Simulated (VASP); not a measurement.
# Zr2Pb3C3 (Pmmm) in VASP: notebook, part 2 of 2

VASP 6.6.1.

### Step 3. Single point, PBE

INCAR reads:

```
SYSTEM = Zr2Pb3C3
  PREC = Accurate
  ENCUT = 600
  EDIFF = 1E-6
  ISMEAR = 0
  SIGMA = 0.2
  LREAL = .False.
  LASPH = .True.
  NELM = 120
  ALGO = Normal
  ISIF = 2
  LWAVE = .False.
  LCHARG = .True.
  GGA = PE
  LELF = .True.
  LVHAR = .True.
  NBANDS = 49
  GGA_COMPAT = .False.
```

KPOINTS reads:

```
regular mesh
0
Gamma
  4 4 2
  0 0 0
```

POSCAR reads:

```
Zr2Pb3C3
1.0
    4.6991482595      0.0000000000      0.0000000000
    0.0000000000      3.6187676459      0.0000000000
    0.0000000000      0.0000000000      8.6624670029
Zr Pb C
2 3 3
Direct
    0.0000000000      0.0000000000      0.1591775880
    0.0000000000      0.0000000000      0.8408224120
    0.5000000000      0.5000000000      0.2460560342
    0.5000000000      0.5000000000      0.7539439658
    0.0000000000      0.5000000000      0.5000000000
    0.0000000000      0.5000000000      0.0000000000
    0.5000000000      0.0000000000      0.5000000000
    0.5000000000      0.0000000000      0.0000000000
```

Potentials or basis: VASP PAW PBE potentials, release 64 (Zr_sv, Pb_d, C).

Launch:

```sh
$ cat potpaw_PBE.64/Zr_sv/POTCAR potpaw_PBE.64/Pb_d/POTCAR potpaw_PBE.64/C/POTCAR > POTCAR
$ mpirun -np 1 vasp_std > vasp.out
```

OUTCAR:

```text
SYSTEM = Zr2Pb3C3
   PREC = Accurate
   ENCUT = 600
   EDIFF = 1E-6
   ISMEAR = 0
   LREAL = .False.
   LASPH = .True.
   NELM = 120
   ISIF = 2
   GGA = PE

 ion  position               nearest neighbor table
   1  0.000  0.000  0.159-   6 2.27   6 2.27   8 2.72   8 2.72   2 2.76   3 3.06   3 3.06   3 3.06
                             3 3.06   5 3.46   5 3.46
   2  0.000  0.000  0.841-   6 2.27   6 2.27   8 2.72   8 2.72   1 2.76   4 3.06   4 3.06   4 3.06
                             4 3.06   5 3.46   5 3.46
   3  0.500  0.500  0.246-   8 2.80   8 2.80   7 2.85   7 2.85   1 3.06   1 3.06   1 3.06   1 3.06
                             5 3.22   5 3.22
   4  0.500  0.500  0.754-   8 2.80   8 2.80   7 2.85   7 2.85   2 3.06   2 3.06   2 3.06   2 3.06
                             5 3.22   5 3.22
   5  0.000  0.500  0.500-   7 2.97   7 2.97   7 2.97   7 2.97   3 3.22   4 3.22   3 3.22   4 3.22
                             1 3.46   1 3.46   2 3.46   2 3.46
   6  0.000  0.500  0.000-   1 2.27   2 2.27   1 2.27   2 2.27
   7  0.500  0.000  0.500-   3 2.85   4 2.85   3 2.85   4 2.85   5 2.97   5 2.97   5 2.97   5 2.97

   8  0.500  0.000  0.000-   1 2.72   2 2.72   1 2.72   2 2.72   3 2.80   4 2.80   3 2.80   4 2.80

  LATTYP: Found a simple orthorhombic cell.
 ALAT       =     3.6187676459
 B/A-ratio  =     1.2985493183
 C/A-ratio  =     2.3937615925

  Lattice vectors:

 A1 = (   0.0000000000,  -3.6187676459,   0.0000000000)
 A2 = (   4.6991482595,   0.0000000000,   0.0000000000)
 A3 = (   0.0000000000,   0.0000000000,   8.6624670029)

Analysis of symmetry for initial positions (statically):
=====================================================================
 Subroutine PRICEL returns:
 Original cell was already a primitive cell.

 Routine SETGRP: Setting up the symmetry group for a
 simple orthorhombic supercell.

 Subroutine GETGRP returns: Found  8 space group operations
 (whereof  8 operations were pure point group operations)
 out of a pool of  8 trial point group operations.

The static configuration has the point symmetry D_2h.

Analysis of symmetry for dynamics (positions and initial velocities):
=====================================================================
 Subroutine PRICEL returns:
 Original cell was already a primitive cell.

 Routine SETGRP: Setting up the symmetry group for a
 simple orthorhombic supercell.

 Subroutine GETGRP returns: Found  8 space group operations
 (whereof  8 operations were pure point group operations)
 out of a pool of  8 trial point group operations.

The dynamic configuration has the point symmetry D_2h.

 Subroutine INISYM returns: Found  8 space group operations
 (whereof  8 operations are pure point group operations),
 and found     1 'primitive' translations

----------------------------------------------------------------------------------------

                                     Primitive cell

  volume of cell :     147.3063

  direct lattice vectors                    reciprocal lattice vectors
     4.699148260  0.000000000  0.000000000     0.212804522  0.000000000  0.000000000
     0.000000000  3.618767646  0.000000000     0.000000000  0.276337167  0.000000000
     0.000000000  0.000000000  8.662467003     0.000000000  0.000000000  0.115440555

  length of vectors
[... 46 lines left out ...]

 Found     18 irreducible k-points:

 Following reciprocal coordinates:
            Coordinates               Weight
  0.000000  0.000000  0.000000      1.000000
  0.250000  0.000000  0.000000      2.000000
  0.500000  0.000000  0.000000      1.000000
  0.000000  0.250000  0.000000      2.000000
  0.250000  0.250000  0.000000      4.000000
  0.500000  0.250000  0.000000      2.000000
[... 10 lines left out ...]
  0.250000  0.500000  0.500000      2.000000
  0.500000  0.500000  0.500000      1.000000
   k-points           NKPTS =     18   k-points in BZ     NKDIM =     18   number of bands    NBANDS=     49
   number of dos      NEDOS =    301   number of ions     NIONS =      8
   total plane-waves  NPLWV =  84000
   dimension x,y,z NGX =    40 NGY =   30 NGZ =   70
   dimension x,y,z NGXF=    80 NGYF=   60 NGZF=  140
   ions per type =               2   3   3
   NGX,Y,Z   is equivalent  to a cutoff of  14.15, 13.78, 13.43 a.u.
   NGXF,Y,Z  is equivalent  to a cutoff of  28.30, 27.56, 26.87 a.u.
 SYSTEM =  Zr2Pb3C3
   PREC   = accura    normal or accurate (medium, high low for compatibility)
   ISTART =      0    job   : 0-new  1-cont  2-samecut
   ICHARG =      2    charge: 1-file 2-atom 10-const
   ISPIN  =      1    spin polarized calculation?
   LNONCOLLINEAR =      F non collinear calculations
   LSORBIT =      F    spin-orbit coupling
   LASPH  =      T    aspherical Exc in radial PAW
   ENCUT  =  600.0 eV  44.10 Ry    6.64 a.u.   9.39  7.23 17.30*2*pi/ulx,y,z
   NELM   =    120;   NELMIN=  2; NELMDL= -5     # of ELM steps
   EDIFF  = 0.1E-05   stopping-criterion for ELM
   LREAL  =      F    real-space projection
[... 7 lines left out ...]
   TEBEG  =    0.0;   TEEND  =   0.0 temperature during run
   PSTRESS=    0.0 pullay stress
   NELECT =      78.0000    total number of electrons
   NUPDOWN=      -1.0000    fix difference up-down
   EMIN   =  10.00;   EMAX   =-10.00  energy-range for DOS
   EFERMI =   0.00;   METHOD = LEGACY
   ISMEAR =     0;   SIGMA  =   0.20  broadening in eV -4-tet -1-fermi 0-gaus
   EFERMI_NEDOS =   21; number of points for ismear=-14 and -15
   IALGO  =     38    algorithm
   IMIX   =      4    mixing-type and parameters
     AMIX     =   0.40;   BMIX     =  1.00
     AMIX_MAG =   1.60;   BMIX_MAG =  1.00
  volume/ion in A,a.u.               =      18.41       124.26
  Fermi-wavevector in a.u.,A,eV,Ry     =   1.324441  2.502830 23.866570  1.754143
  Thomas-Fermi vector in A             =   2.453975
   LORBIT       =      0    0 simple, 1 ext, 2 COOP (PROOUT), +10 PAW based schemes
   GGA     = PE    functional components
   LHFCALC =     F    Hartree Fock is set to
   AEXX    =    0.0000 exact exchange contribution
   IVDW    =     0    specifies the selected vdW correction
   LEPSILON=     F    determine dielectric tensor
   LRPA    =     F    only Hartree local field effects (RPA)
 non-spin polarized calculation
 Gauss-broadening in eV      SIGMA  =   0.20
  energy-cutoff  :      600.00
  volume of cell :      147.31
 maximum number of plane-waves:      4942
 NGX is ok and might be reduce to    40

 number of electron      78.0000004 magnetization

 Free energy of the ion-electron system (eV)
  ---------------------------------------------------
  ext. energy  EPLUGINS =         0.00000000
  ---------------------------------------------------
  free energy    TOTEN  =       -47.22853423 eV

  energy without entropy =      -47.15465925  energy(sigma->0) =      -47.19159674

 E-fermi :   8.3261     XC(G=0): -11.1690

 val. band max:        8.3098511548   @ k =   0.0000   0.5000   0.0000
 cond. band min:       8.3943724270   @ k =   0.0000   0.0000   0.5000
 fundamental gap:      0.0845212723
 Fermi energy:         8.3260897076

 k-point     1 :       0.0000    0.0000    0.0000
  band No.  band energies     occupation
      1     -40.6817      2.00000
      2     -40.5604      2.00000
      3     -19.1936      2.00000
      4     -18.8664      2.00000
      5     -18.7487      2.00000
      6     -18.6281      2.00000
[... 925 lines left out ...]
     48      12.1040      0.00000
     49      12.2763      0.00000

------------------------ aborting loop because EDIFF is reached ----------------------------------------

  FORCE on cell =-STRESS in cart. coord.  units (eV):
  Direction    XX          YY          ZZ          XY          YZ          ZX
  --------------------------------------------------------------------------------------
  -------------------------------------------------------------------------------------
  Total        0.0655331     -0.0657919     -0.1553013     -0.0000000      0.0000000      0.0000000
  in kB        0.7127707     -0.7155859     -1.6891348     -0.0000000      0.0000000      0.0000000
  external PRESSURE =      -0.5639833 kB  Pullay stress =       0.0000000 kB

 VOLUME and BASIS-vectors are now :
 -----------------------------------------------------------------------------
  energy-cutoff  :      600.00
  volume of cell :      147.31
      direct lattice vectors                 reciprocal lattice vectors
     4.699148260  0.000000000  0.000000000     0.212804522  0.000000000  0.000000000
     0.000000000  3.618767646  0.000000000     0.000000000  0.276337167  0.000000000
     0.000000000  0.000000000  8.662467003     0.000000000  0.000000000  0.115440555

 POSITION                                       TOTAL-FORCE (eV/Angst)
 -----------------------------------------------------------------------------------
      0.00000      0.00000      1.37887        -0.000000      0.000000      0.028618
      0.00000      0.00000      7.28360        -0.000000      0.000000     -0.028618
      2.34957      1.80938      2.13145         0.000000     -0.000000     -0.007071
      2.34957      1.80938      6.53101         0.000000      0.000000      0.007071
      0.00000      1.80938      4.33123         0.000000      0.000000      0.000000
      0.00000      1.80938      0.00000         0.000000      0.000000      0.000000
      2.34957      0.00000      4.33123         0.000000      0.000000      0.000000
      2.34957      0.00000      0.00000         0.000000      0.000000      0.000000
 -----------------------------------------------------------------------------------
    total drift:                               -0.000000     -0.000000     -0.000000

  FREE ENERGIE OF THE ION-ELECTRON SYSTEM (eV)
  ---------------------------------------------------
  free  energy   TOTEN  =       -47.2285342276 eV

  energy  without entropy=      -47.1546592454  energy(sigma->0) =      -47.19159674
```

It took 6.7 min on 1 thread of Intel Xeon 8259CL, shared host; peak memory 0.36 GiB.

What came out:

- Free energy: -47.2285 eV
- Pressure: -0.1 GPa
- Largest force: 0.029 eV/Å
- Band gap on the k mesh: zero (bands 39 and 40 overlap by 1.20 eV)

Forces in eV/Å, atoms in the order of the input:
```
Zr   0.000  0.000  0.029
Zr   0.000  0.000 -0.029
Pb   0.000  0.000 -0.007
Pb   0.000  0.000  0.007
Pb   0.000  0.000  0.000
C    0.000  0.000  0.000
C    0.000  0.000  0.000
C    0.000  0.000  0.000
```

Caveat: the k points lie up to 0.43 Å⁻¹ apart, too coarse for converged energies and pressures of a metal; spin-orbit coupling is left out, which moves the levels of the heavy elements.

The gap in the log of VASP goes by the Fermi energy; the results here count the filled bands.